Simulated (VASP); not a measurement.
# W (Im-3m) in VASP: further runs

The runs below take W through single point, with r2SCAN+D3(BJ), r2SCAN.

Everything below comes from runs of VASP 6.6.1. Logs are shortened: lines on timing, memory, paths and dates and some standing lists are left out, and cuts for length are marked.

**1. The cell of the first run**

It takes space group Im-3m (No. 229, cubic). The conventional cell has a = 3.160 Å, b = 3.160 Å, c = 3.160 Å, α = 90.00°, β = 90.00°, γ = 90.00°. Within 3.6 Å of W (site symmetry m-3m) lie 14 W at 2.74 to 3.16 Å.

**2. Single point, r2SCAN+D3(BJ)**

POSCAR

```
W
1.0
   -1.5799983977      1.5799983977      1.5799983977
    1.5799983977     -1.5799983977      1.5799983977
    1.5799983977      1.5799983977     -1.5799983977
W
1
Direct
    0.0000000000      0.0000000000      0.0000000000
```

INCAR.step1

```
PREC = Accurate ; ENCUT = 550
ISMEAR = 0 ; SIGMA = 0.05
LREAL = False ; LASPH = True
NELM = 120 ; NBANDS = 13
GGA = PE ; ALGO = Normal
EDIFF = 1E-5 ; LWAVE = True
LCHARG = False ; GGA_COMPAT = False
```

INCAR.step2

```
PREC = Accurate ; ENCUT = 550
EDIFF = 1E-6 ; ISMEAR = 0
SIGMA = 0.05 ; LREAL = False
LASPH = True ; NELM = 120
ALGO = Normal ; ISIF = 2
LWAVE = False ; LCHARG = False
METAGGA = R2SCAN ; LMIXTAU = True
IVDW = 12 ; VDW_S6 = 1.0
VDW_S8 = 0.78981345 ; VDW_A1 = 0.49484001
VDW_A2 = 5.73083694 ; NBANDS = 13
ISTART = 1 ; GGA_COMPAT = False
```

KPOINTS

```
regular mesh
0
Gamma
  16 16 16
```

Potentials or basis: VASP PAW PBE potentials, release 64 (W_sv).

Started as:

```
$ cat potpaw_PBE.64/W_sv/POTCAR > POTCAR
$ cp INCAR.step1 INCAR
$ mpirun -np 1 vasp_std > vasp.out
$ cp INCAR.step2 INCAR
$ mpirun -np 1 vasp_std > vasp.out
```

OUTCAR:

```text
PREC = Accurate
   ENCUT = 550
   EDIFF = 1E-6
   ISMEAR = 0
   LREAL = False
   LASPH = True
   NELM = 120
   ISIF = 2
   METAGGA = R2SCAN
   IVDW = 12
   ISTART = 1
 IVDW          = 12

 ion  position               nearest neighbor table
   1  0.000  0.000  0.000-

  LATTYP: Found a body centered cubic cell.
 ALAT       =     3.1599967954

  Lattice vectors:

 A1 = (  -1.5799983977,   1.5799983977,   1.5799983977)
 A2 = (   1.5799983977,  -1.5799983977,   1.5799983977)
 A3 = (   1.5799983977,   1.5799983977,  -1.5799983977)

Analysis of symmetry for initial positions (statically):
=====================================================================
 Subroutine PRICEL returns:
 Original cell was already a primitive cell.

 Routine SETGRP: Setting up the symmetry group for a
 body centered cubic supercell.

 Subroutine GETGRP returns: Found 48 space group operations
 (whereof 48 operations were pure point group operations)
 out of a pool of 48 trial point group operations.

The static configuration has the point symmetry O_h .

Analysis of symmetry for dynamics (positions and initial velocities):
=====================================================================
 Subroutine PRICEL returns:
 Original cell was already a primitive cell.

 Routine SETGRP: Setting up the symmetry group for a
 body centered cubic supercell.

 Subroutine GETGRP returns: Found 48 space group operations
 (whereof 48 operations were pure point group operations)
 out of a pool of 48 trial point group operations.

The dynamic configuration has the point symmetry O_h .

 Subroutine INISYM returns: Found 48 space group operations
 (whereof 48 operations are pure point group operations),
 and found     1 'primitive' translations

----------------------------------------------------------------------------------------

                                     Primitive cell

  volume of cell :      15.7772

  direct lattice vectors                    reciprocal lattice vectors
    -1.579998398  1.579998398  1.579998398     0.000000000  0.316456017  0.316456017
     1.579998398 -1.579998398  1.579998398     0.316456017  0.000000000  0.316456017
     1.579998398  1.579998398 -1.579998398     0.316456017  0.316456017  0.000000000

  length of vectors
     2.736637501  2.736637501  2.736637501     0.447536391  0.447536391  0.447536391

  position of ions in fractional coordinates (direct lattice)
     0.000000000  0.000000000  0.000000000

  ion indices of the primitive-cell ions
   primitive index   ion index
                 1           1

----------------------------------------------------------------------------------------

 KPOINTS: regular mesh

Automatic generation of k-mesh.
 Grid dimensions read from file:
 generate k-points for:   16   16   16

 Generating k-lattice:

  Cartesian coordinates                     Fractional coordinates (reciprocal lattice)
     0.000000000  0.019778501  0.019778501     0.062500000  0.000000000  0.000000000
     0.019778501  0.000000000  0.019778501     0.000000000  0.062500000  0.000000000
     0.019778501  0.019778501  0.000000000     0.000000000  0.000000000  0.062500000

  Length of vectors
     0.027971024  0.027971024  0.027971024

  Shift w.r.t. Gamma in fractional coordinates (k-lattice)
     0.000000000  0.000000000  0.000000000

 Subroutine IBZKPT returns following result:
 ===========================================

 Found    145 irreducible k-points:

 Following reciprocal coordinates:
            Coordinates               Weight
  0.000000  0.000000  0.000000      1.000000
  0.062500  0.000000  0.000000     12.000000
  0.125000  0.000000  0.000000     12.000000
  0.187500  0.000000  0.000000     12.000000
  0.250000  0.000000  0.000000     12.000000
  0.312500  0.000000  0.000000     12.000000
[... 16 lines left out ...]
  0.187500  0.187500  0.000000     24.000000
  0.250000  0.187500  0.000000     48.000000
 [... further k-points ...]
   k-points           NKPTS =    145   k-points in BZ     NKDIM =    145   number of bands    NBANDS=     13
   number of dos      NEDOS =    301   number of ions     NIONS =      1
   total plane-waves  NPLWV =  13824
   dimension x,y,z NGX =    24 NGY =   24 NGZ =   24
   dimension x,y,z NGXF=    48 NGYF=   48 NGZF=   48
   ions per type =               1
   NGX,Y,Z   is equivalent  to a cutoff of  14.58, 14.58, 14.58 a.u.
   NGXF,Y,Z  is equivalent  to a cutoff of  29.16, 29.16, 29.16 a.u.
 SYSTEM =  unknown system
   PREC   = accura    normal or accurate (medium, high low for compatibility)
   ISTART =      1    job   : 0-new  1-cont  2-samecut
   ICHARG =      0    charge: 1-file 2-atom 10-const
   ISPIN  =      1    spin polarized calculation?
   LNONCOLLINEAR =      F non collinear calculations
   LSORBIT =      F    spin-orbit coupling
   LASPH  =      T    aspherical Exc in radial PAW
   ENCUT  =  550.0 eV  40.42 Ry    6.36 a.u.   5.23  5.23  5.23*2*pi/ulx,y,z
   NELM   =    120;   NELMIN=  2; NELMDL=  0     # of ELM steps
   EDIFF  = 0.1E-05   stopping-criterion for ELM
   LREAL  =      F    real-space projection
   EDIFFG = 0.1E-04   stopping-criterion for IOM
   NSW    =      0    number of steps for IOM
   IBRION =     -1    ionic relax: 0-MD 1-quasi-New 2-CG
   NFREE  =      0    steps in history (QN), initial steepest desc. (CG)
   ISIF   =      2    stress and relaxation
   ISYM   =      2    0-nonsym 1-usesym 2-fastsym
   POTIM  = 0.5000    time-step for ionic-motion
   TEBEG  =    0.0;   TEEND  =   0.0 temperature during run
   PSTRESS=    0.0 pullay stress
   NELECT =      14.0000    total number of electrons
   NUPDOWN=      -1.0000    fix difference up-down
   EMIN   =  10.00;   EMAX   =-10.00  energy-range for DOS
   EFERMI =   0.00;   METHOD = LEGACY
   ISMEAR =     0;   SIGMA  =   0.05  broadening in eV -4-tet -1-fermi 0-gaus
   EFERMI_NEDOS =   21; number of points for ismear=-14 and -15
   IALGO  =     38    algorithm
   IMIX   =      4    mixing-type and parameters
     AMIX     =   0.40;   BMIX     =  1.00
     AMIX_MAG =   1.60;   BMIX_MAG =  1.00
  volume/ion in A,a.u.               =      15.78       106.47
  Fermi-wavevector in a.u.,A,eV,Ry     =   1.573165  2.972850 33.672341  2.474847
  Thomas-Fermi vector in A             =   2.674490
   LORBIT       =      0    0 simple, 1 ext, 2 COOP (PROOUT), +10 PAW based schemes
   METAGGA = R2SCAN    functional components
   LHFCALC =     F    Hartree Fock is set to
   AEXX    =    0.0000 exact exchange contribution
   IVDW    =    12    specifies the selected vdW correction
   LEPSILON=     F    determine dielectric tensor
   LRPA    =     F    only Hartree local field effects (RPA)
 non-spin polarized calculation
 Gauss-broadening in eV      SIGMA  =   0.05
  energy-cutoff  :      550.00
  volume of cell :       15.78
 maximum number of plane-waves:       476
 NGX is ok and might be reduce to    24

 number of electron      14.0000001 magnetization

 Free energy of the ion-electron system (eV)
  ---------------------------------------------------
  ext. energy  EPLUGINS =         0.00000000
  ---------------------------------------------------
  free energy    TOTEN  =       -51.35172081 eV

  energy without entropy =      -51.35056227  energy(sigma->0) =      -51.35114154

 E-fermi :  11.3964     XC(G=0): -14.9909

 val. band max:       11.3639231482   @ k =   0.4375   0.0000   0.0000
 cond. band min:      11.4000208935   @ k =  -0.3125   0.3125   0.1875
 fundamental gap:      0.0360977454
 Fermi energy:        11.3964050142

 k-point     1 :       0.0000    0.0000    0.0000
  band No.  band energies     occupation
      1     -64.7536      2.00000
      2     -27.6054      2.00000
      3     -27.6054      2.00000
      4     -27.6054      2.00000
      5       1.2024      2.00000
      6      10.0668      2.00000
      7      10.0668      2.00000
      8      10.0668      2.00000
      9      13.9289      0.00000
     10      13.9289      0.00000
     11      26.6276      0.00000
     12      26.6276      0.00000
     13      26.6276      0.00000

 k-point     2 :       0.0625    0.0000    0.0000
  band No.  band energies     occupation
      1     -64.7478      2.00000
      2     -27.6630      2.00000
      3     -27.6232      2.00000
      4     -27.6057      2.00000
      5       1.4012      2.00000
      6       9.9441      2.00000
      7      10.0372      2.00000
      8      10.2580      2.00000
      9      13.7307      0.00000
     10      13.9281      0.00000
     11      26.7967      0.00000
     12      26.9663      0.00000
     13      27.1093      0.00000

 k-point     3 :       0.1250    0.0000    0.0000
  band No.  band energies     occupation
      1     -64.7312      2.00000
      2     -27.8248      2.00000
      3     -27.6735      2.00000
      4     -27.6065      2.00000
      5       1.9691      2.00000
      6       9.6123      2.00000
      7       9.9075      2.00000
      8      10.8234      2.00000
      9      13.3415      0.00000
     10      13.9386      0.00000
     11      27.1924      0.00000
     12      27.9430      0.00000
     13      28.2697      0.00000

 k-point     4 :       0.1875    0.0000    0.0000
  band No.  band energies     occupation
      1     -64.7063      2.00000
      2     -28.0609      2.00000
      3     -27.7479      2.00000
      4     -27.6078      2.00000
      5       2.8123      2.00000
      6       9.1569      2.00000
      7       9.6382      2.00000
      8      11.7378      0.00000
      9      13.1237      0.00000
     10      13.9904      0.00000
     11      27.4032      0.00000
     12      29.2284      0.00000
     13      29.4618      0.00000

 k-point     5 :       0.2500    0.0000    0.0000
  band No.  band energies     occupation
      1     -64.6768      2.00000
      2     -28.3311      2.00000
      3     -27.8345      2.00000
      4     -27.6094      2.00000
      5       3.7421      2.00000
      6       8.6704      2.00000
      7       9.3997      2.00000
      8      12.9549      0.00000
      9      13.2089      0.00000
     10      14.1101      0.00000
     11      26.8648      0.00000
     12      28.6979      0.00000
     13      31.4086      0.00000
[... 257 lines left out ...]
 k-point    22 :       0.4375    0.1250    0.0000
  band No.  band energies     occupation
      1     -64.5936      2.00000
      2     -28.9320      2.00000
      3     -28.1254      2.00000
      4     -27.6882      2.00000
      5       5.3128      2.00000
      6       7.7141      2.00000
      7      10.8077      2.00000
      8      13.5710      0.00000
      9      15.1908      0.00000
     10      18.6682      0.00000
     11      22.3080      0.00000
     12      24.5020      0.00000
     13      28.5062      0.00000

 k-point    23 :       0.1875    0.1875    0.0000
  band No.  band energies     occupation
      1     -64.6403      2.00000
      2     -28.5636      2.00000
      3     -27.9432      2.00000
      4     -27.7070      2.00000
      5       5.0956      2.00000
      6       8.3441      2.00000
      7       8.6970      2.00000
      8      12.8477      0.00000
      9      14.6868      0.00000
     10      15.2547      0.00000
     11      26.0550      0.00000
     12      28.3621      0.00000
     13      30.9164      0.00000

 k-point    24 :       0.2500    0.1875    0.0000
  band No.  band energies     occupation
      1     -64.6170      2.00000
      2     -28.7020      2.00000
      3     -28.0601      2.00000
      4     -27.7254      2.00000
      5       5.7145      2.00000
      6       8.0538      2.00000
      7       8.8724      2.00000
      8      13.1146      0.00000
      9      14.7938      0.00000
     10      16.8851      0.00000
     11      24.5489      0.00000
     12      27.3275      0.00000
     13      29.4220      0.00000

 [... further k-points ...]

------------------------ aborting loop because EDIFF is reached ----------------------------------------

 Edisp (eV)   -0.32783

 E8    (eV) :    -0.1367

  FORCE on cell =-STRESS in cart. coord.  units (eV):
  Direction    XX          YY          ZZ          XY          YZ          ZX
  --------------------------------------------------------------------------------------
  -------------------------------------------------------------------------------------
  Total       0.04774     0.04774     0.04774     0.00000     0.00000     0.00000
  in kB       4.84802     4.84802     4.84802     0.00000     0.00000     0.00000
  external pressure =        4.85 kB  Pullay stress =        0.00 kB

 VOLUME and BASIS-vectors are now :
 -----------------------------------------------------------------------------
  energy-cutoff  :      550.00
  volume of cell :       15.78
      direct lattice vectors                 reciprocal lattice vectors
    -1.579998398  1.579998398  1.579998398     0.000000000  0.316456017  0.316456017
     1.579998398 -1.579998398  1.579998398     0.316456017  0.000000000  0.316456017
     1.579998398  1.579998398 -1.579998398     0.316456017  0.316456017  0.000000000

 POSITION                                       TOTAL-FORCE (eV/Angst)
 -----------------------------------------------------------------------------------
      0.00000      0.00000      0.00000         0.000000      0.000000      0.000000
 -----------------------------------------------------------------------------------
    total drift:                                0.000000      0.000000     -0.000000

  FREE ENERGIE OF THE ION-ELECTRON SYSTEM (eV)
  ---------------------------------------------------
  free  energy   TOTEN  =       -51.6795460288 eV

  energy  without entropy=      -51.6783874893  energy(sigma->0) =      -51.67896676
```

Run time: 100 s. Hardware: 1 thread of Intel Xeon 8481C, shared host; peak memory 0.17 GiB.

Results:

| Item | Value |
| --- | --- |
| Free energy | -51.6795 eV |
| Pressure | 0.5 GPa |
| Band gap on the k mesh | zero (bands 7 and 8 overlap by 6.66 eV) |
| Dispersion energy per atom | -0.328 eV |

Levels at points of the mesh, in eV from the Fermi level:
```csv
k point,band 5,band 6,band 7,band 8,band 9,band 10
"(0.00, 0.00, 0.00)",-10.19,-1.33,-1.33,-1.33,2.53,2.53
"(0.50, 0.00, 0.00)",-6.63,-3.81,0.51,2.37,3.43,6.34
"(0.50, 0.50, 0.50)",-6.10,-6.10,5.33,5.33,5.33,8.55
```

Caveat: the PAW data sets were made with another functional, which shifts forces and pressure a little; spin-orbit coupling is left out, which moves the levels of the heavy elements.

**3. Single point, r2SCAN**

POSCAR is that of step 2.

INCAR.step1

```
  PREC = Accurate
  ENCUT = 550
  ISMEAR = 1
  SIGMA = 0.001
  LREAL = False
  LASPH = True
  NELM = 120
  NBANDS = 13
  GGA = PE
  ALGO = Normal
  EDIFF = 1E-5
  LWAVE = True
  LCHARG = False
  GGA_COMPAT = False
```

INCAR.step2

```
  PREC = Accurate
  ENCUT = 550
  EDIFF = 1E-6
  ISMEAR = 1
  SIGMA = 0.001
  LREAL = False
  LASPH = True
  NELM = 120
  ALGO = Normal
  ISIF = 2
  LWAVE = False
  LCHARG = False
  METAGGA = R2SCAN
  LMIXTAU = True
  NBANDS = 13
  ISTART = 1
  GGA_COMPAT = False
```

KPOINTS is that of step 2.

Potentials or basis: VASP PAW PBE potentials, release 64 (W_sv).

Started as:

```
$ cat potpaw_PBE.64/W_sv/POTCAR > POTCAR
$ cp INCAR.step1 INCAR
$ mpirun -np 1 vasp_std > vasp.out
$ cp INCAR.step2 INCAR
$ mpirun -np 1 vasp_std > vasp.out
```

It took 1.7 min on 1 thread of Intel Xeon 8481C, shared host; peak memory 0.17 GiB.

It converged, with:

* Free energy: -51.3509 eV
* Pressure: 3.7 GPa
* Band gap on the k mesh: zero (bands 7 and 8 overlap by 6.66 eV)

Levels at points of the mesh, in eV from the Fermi level:
```csv
k point,band 5,band 6,band 7,band 8,band 9,band 10
"(0.00, 0.00, 0.00)",-10.21,-1.34,-1.34,-1.34,2.52,2.52
"(0.50, 0.00, 0.00)",-6.65,-3.83,0.49,2.36,3.42,6.33
"(0.50, 0.50, 0.50)",-6.11,-6.11,5.32,5.32,5.32,8.53
```

Caveat: the cell stands under pressure; the PAW data sets were made with another functional, which shifts forces and pressure a little; spin-orbit coupling is left out, which moves the levels of the heavy elements.

The gap in the log of VASP goes by the Fermi energy; the results here count the filled bands.